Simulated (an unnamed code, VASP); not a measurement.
Ta2N: VASP beside the unnamed code

```
Ta N
1.0
     3.06184   -0.07149    0.00000
    -1.59284    2.68738    0.00000
     0.00000    0.00000    4.89870
Ta N
2 1
Direct
  0.66667 0.33333 0.74669
  0.33333 0.66667 0.25331
  0.00000 0.00000 0.00000
```

Change from the starting cell: engineering shear strain xy -0.0467, normal strain along z +0.0233.

Alike in both runs: task single point; functional LDA; k mesh 15 × 15 × 8; occupations gaussian, width 0.15 eV; no spin polarisation.

|  | VASP | unnamed code |
| --- | --- | --- |
| version | VASP 6.6.1 | unnamed code |
| potentials or method | VASP PAW LDA potentials, release 64 (Ta_pv, N) | scalar-relativistic, plane waves, PAW |
| plane-wave cutoff (eV) | 520 | 520 |
| valence electrons in the cell | 27 | 31 |

The unnamed code gave:

* gap on the k mesh at the Fermi level (eV): none
* pressure (GPa): -6.4
* traceless stress, the component that is largest in VASP (GPa): 7.20
* rms of the force components (eV/Å): 0.053

**Question.** Which values does VASP return?

**Answer.** gap on the k mesh at the Fermi level (eV): none; pressure (GPa): -4.9; traceless stress, the component that is largest in VASP (GPa): 7.27; rms of the force components (eV/Å): 0.072.

The unnamed code warns that its potentials were made for another functional, while VASP's fit it. LDA's correlation is that of Perdew and Zunger in VASP and of Perdew and Wang (1992) in the unnamed code. Atom by atom the forces differ by 0.022 eV/Å (rms over components). A gap of «none» marks a metal or a gap that the smearing closes. VASP's potentials hold 27 valence electrons a cell and the unnamed code's 31, so a difference there can come from the potentials and not from the codes.

Neither program's run includes spin-orbit coupling.

Run times:

|  | VASP | unnamed code |
| --- | --- | --- |
| wall time | not given | 43 s |
| run on | 1 core | 2 threads |
| processor | Intel Xeon 6975P-C (Granite Rapids) | Arm Neoverse N1 |
| launch command | `mpirun -np 1 vasp_std > vasp.out` | `dft run input.yaml --threads 2 --pin off --max-ram 4096MiB --backend cpu --events-out ev --progress --plain --runs-dir out` |

Each run was timed once on a host shared with other jobs, which can slow it. A time includes anything else that the run computed. The unnamed code was a development build. These times show the scale of the cost.
